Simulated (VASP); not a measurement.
A run of VASP 6.6.1 is set up as follows.

The input INCAR:

```
SYSTEM = H7C2Cl
PREC = Accurate ; ENCUT = 520
EDIFF = 1E-6 ; ISMEAR = -1
SIGMA = 0.05 ; LREAL = .False.
LASPH = .True. ; NELM = 120
ALGO = Normal ; ISIF = 2
LWAVE = .False. ; LCHARG = .False.
GGA = PE ; IVDW = 12
NBANDS = 54 ; GGA_COMPAT = .False.
```

The input KPOINTS:

```
Automatic mesh
0
Gamma
  1 1 1
  0 0 0
```

Contents of POSCAR:

```
H7C2Cl
1.0
    8.4553600000      0.0000000000      0.0000000000
    0.0000000000      8.4553600000      0.0000000000
    0.0000000000      0.0000000000      8.4553600000
C Cl H
6 3 21
Direct
    0.8549961208      0.0410272301      0.3772991333
    0.5449797525      0.0617241608      0.5978219733
    0.5545358211      0.6612610226      0.0860282708
    0.9318822617      0.4458355410      0.3634026227
    0.1823222193      1.0012465466      0.7901733338
    0.9407405480      0.4011893048      0.9333487870
    0.9337390720     -0.0332688378      0.1915234833
    0.6494578587      0.0450246944      0.7772347954
    0.4374385005      0.7300931007      0.2468020285
    0.7626641562     -0.0390639784      0.4215077773
    0.9494450857      0.0253566968      0.4653024827
    0.8121712145      0.1616725958      0.3802321841
    0.5580838663      0.1639788253      0.5167018317
    0.5952555539     -0.0533980812      0.5345484994
    0.4230216100      0.0409917496      0.6252247095
    0.4682828407      0.6129129925     -0.0007450895
    0.6358215381      0.7734738675      0.0569816069
    0.6558679938      0.5734350755      0.0990022897
    0.9146742421      0.5662916777      0.4047255232
    0.8193027855      0.3871981796      0.3485363131
    0.9942095901      0.3747800212      0.4536412406
    1.0073137040      0.4258009121      0.2646250426
    0.0815695606      1.0164203535      0.7076576278
    0.2505274761      0.9018539719      0.7285792681
    0.1504725996      0.9548735950      0.9083114143
    0.2484341294      1.1169128222      0.8082920183
    0.8666573629      0.4953071188      0.9725310336
    0.9317285130      0.2941566060      1.0060955418
    1.0697711274      0.4497502176      0.9290911327
    0.9040537600      0.3749219430      0.8065889566
```

Potentials or basis: VASP PAW PBE potentials, release 64 (C, Cl, H).

The run is started by

```sh
$ cat potpaw_PBE.64/C/POTCAR potpaw_PBE.64/Cl/POTCAR potpaw_PBE.64/H/POTCAR > POTCAR
$ mpirun -np 1 vasp_gam > vasp.out
```

**Question.** Estimate the pressure.

**Answer.** -1.0 GPa.

**Question.** Predict the dispersion energy per atom.

**Answer.** -0.027 eV.

**Question.** Estimate the largest force.

**Answer.** 3.401 eV/Å.

Stress tensor (GPa, compression positive):
```
-0.87  0.06 -0.11
 0.06 -1.87 -0.45
-0.11 -0.45 -0.41
```

Caveat: the k points lie up to 0.74 Å⁻¹ apart.

Time and hardware: the PBE+D3(BJ) single point behind this (30 atoms in its input) needed 2 min on one MPI rank of Intel Xeon (Emerald Rapids). The host was shared with other jobs.
